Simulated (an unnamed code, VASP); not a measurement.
**SiC in VASP and in the unnamed code**

```
CELL_PARAMETERS angstrom
4.34800 0.00000 0.00000
0.00000 -4.34800 0.00000
0.00000 0.00000 -4.34800
ATOMIC_POSITIONS crystal
Si 0.00000 0.56900 0.50000
Si 0.50000 0.00000 0.50000
Si 0.50000 0.50000 0.00000
Si 0.00000 0.00000 0.00000
C 0.75000 0.75000 0.75000
C 0.25000 0.25000 0.75000
C 0.25000 0.75000 0.25000
C 0.75000 0.25000 0.25000
```

Alike in both runs: task single point; functional r2SCAN; k mesh 6 × 6 × 6; occupations gaussian, width 0.05 eV; no spin polarisation.

|  | VASP | unnamed code |
| --- | --- | --- |
| version | VASP 6.6.1 | unnamed code |
| potentials or method | VASP PAW PBE potentials, release 64 (Si, C) | scalar-relativistic, plane waves, PAW |
| plane-wave cutoff (eV) | 520 | 500 |
| valence electrons in the cell | 32 | 32 |

The unnamed code gave:

| Quantity | Value |
| --- | --- |
| gap on the k mesh at the Fermi level (eV) | 0.42 |
| least direct gap on the mesh (eV) | 0.42 |
| pressure (GPa) | 4.4 |
| traceless stress, the component that is largest in VASP (GPa) | 5.44 |
| rms of the force components (eV/Å) | 1.836 |

**Question.** Estimate VASP's values.

**Answer.** gap on the k mesh at the Fermi level (eV): 0.43; least direct gap on the mesh (eV): 0.43; pressure (GPa): 4.2; traceless stress, the component that is largest in VASP (GPa): 5.38; rms of the force components (eV/Å): 1.832.

VASP's potentials were made for PBE, not for r2SCAN. Atom by atom the forces differ by 0.006 eV/Å (rms over components).

Time and hardware:

|  | VASP | unnamed code |
| --- | --- | --- |
| wall time | not given | 5.9 s |
| run on | 1 core | 2 threads |
| processor | AMD EPYC 7R13 (Zen 3) | Intel Xeon 6975P-C (Granite Rapids) |
| launch command | `mpirun -np 1 vasp_std > vasp.out` | `dft run input.yaml --threads 2 --pin off --max-ram 5120MiB --backend cpu --events-out ev --progress --plain --runs-dir out` |

Each time is that of a single run on a shared host, so it is rough. A time includes anything else that the run computed. The unnamed code was a development build.
